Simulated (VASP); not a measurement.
Here is a VASP 6.6.1 calculation.

The input INCAR:

```
SYSTEM = InGaO
ALGO = Normal
EDIFF = 1E-6
ENCUT = 600
GGA = PE
GGA_COMPAT = .False.
ISIF = 2
ISMEAR = 0
LASPH = .True.
LCHARG = .False.
LREAL = .False.
LWAVE = .False.
NBANDS = 41
NELM = 120
PREC = Accurate
SIGMA = 0.15
```

File KPOINTS:

```
k-points
0
Gamma
  3 3 2
  0 0 0
```

File POSCAR:

```
InGaO
1.0
    3.7133641938      0.0000000000      0.0000000000
    0.0000000000      3.7133641938      0.0000000000
    0.0000000000      0.0000000000      7.6026119979
In Ga O
2 2 2
Direct
    0.0000000000      0.5000000000      0.3969901159
    0.5000000000      0.0000000000      0.6030098841
    0.0000000000      0.5000000000      0.8799523305
    0.5000000000      0.0000000000      0.1200476695
    0.5000000000      0.5000000000      0.0000000000
    0.0000000000      0.0000000000      0.0000000000
```

Potentials or basis: VASP PAW PBE potentials, release 64 (In_d, Ga_d, O).

Command:

```sh
$ cat potpaw_PBE.64/In_d/POTCAR potpaw_PBE.64/Ga_d/POTCAR potpaw_PBE.64/O/POTCAR > POTCAR
$ mpirun -np 1 vasp_std > vasp.out
```

Predict the band gap on the k mesh.

zero (bands 32 and 33 overlap by 1.88 eV).

What does it give for the largest force?

0.053 eV/Å.

Forces on the atoms (eV/Å):
```
In   0.000  0.000 -0.014
In   0.000  0.000  0.014
Ga   0.000  0.000 -0.053
Ga   0.000  0.000  0.053
O    0.000  0.000  0.000
O    0.000  0.000  0.000
```

Caveat: the k points lie up to 0.56 Å⁻¹ apart, too coarse for converged energies and pressures of a metal; spin-orbit coupling is left out, which moves the levels of the heavy elements.

Timing: the PBE single point behind this (6 atoms in its input) needed 46 s on one MPI rank of Intel Xeon 8481C. The host was shared with other jobs.
